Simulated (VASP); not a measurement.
Input of a VASP 6.6.1 run:

Contents of INCAR:

```
  ALGO = Normal
  EDIFF = 1E-6
  ENCUT = 600
  GGA = PE
  GGA_COMPAT = False
  ISIF = 2
  ISMEAR = -1
  LASPH = True
  LCHARG = False
  LREAL = False
  LWAVE = False
  NBANDS = 37
  NELM = 120
  PREC = Accurate
  SIGMA = 0.05
```

KPOINTS

```
k-points
0
Gamma
  6 6 6
```

File POSCAR:

```
Ag2O
1.0
    4.6216872609      0.0000000000      0.0000000000
    0.0000000000      4.6216872609      0.0000000000
    0.0000000000      0.0000000000      4.6216872609
Ag O
4 2
Direct
    0.7500000000      0.2500000000      0.7500000000
    0.7500000000      0.7500000000      0.2500000000
    0.2500000000      0.7500000000      0.7500000000
    0.2500000000      0.2500000000      0.2500000000
    0.5000000000      0.5000000000      0.5000000000
    0.0000000000      0.0000000000      0.0000000000
```

Potentials or basis: VASP PAW PBE potentials, release 64 (Ag, O).

Launch:

```console
$ cat potpaw_PBE.64/Ag/POTCAR potpaw_PBE.64/O/POTCAR > POTCAR
$ mpirun -np 1 vasp_std > vasp.out
```

(1) Estimate the pressure.

(2) Predict the band gap on the k mesh.

Answers

(1) 11.4 GPa.

(2) 0.14 eV.

Caveat: the cell stands under pressure.

Cost: the PBE single point behind this (6 atoms in its input) took 2.6 min of wall time on one MPI rank of Intel Xeon 8259CL. The host was shared with other jobs, which can slow a run.
